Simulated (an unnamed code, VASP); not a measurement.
Two plane-wave programs on KMgF3

```
CELL_PARAMETERS angstrom
3.98590 0.00000 0.00000
0.00000 3.98590 0.00000
0.00000 0.00000 3.98590
ATOMIC_POSITIONS crystal
K 0.50000 0.50000 0.50000
Mg 0.00000 0.00000 0.00000
F 0.50000 0.00000 0.00000
F 0.00000 0.50000 0.00000
F 0.00000 0.00000 0.50000
```

Alike in both runs: task relaxation of cell and atoms; functional LDA; k mesh 6 × 6 × 6; no spin polarisation.

|  | VASP | unnamed code |
| --- | --- | --- |
| version | VASP 6.6.1 | unnamed code |
| potentials or method | VASP PAW LDA potentials, release 64 (K_sv, Mg_sv, F), cutoff 840 eV | plane waves, PAW |
| occupations | gaussian, width 0.01 eV | fixed |
| valence electrons in the cell | 40 | 40 |

The unnamed code gave:

* relaxed volume (Å³/atom): 11.94
* relaxed length of the cell vector where the two differ most in proportion (Å): 3.908

**Question.** Estimate VASP's values.

**Answer.** Relaxed volume (Å³/atom): 12.00; relaxed length of the cell vector where the two differ most in proportion (Å): 3.915.

LDA's correlation is that of Perdew and Zunger in VASP and of Perdew and Wang (1992) in the unnamed code.
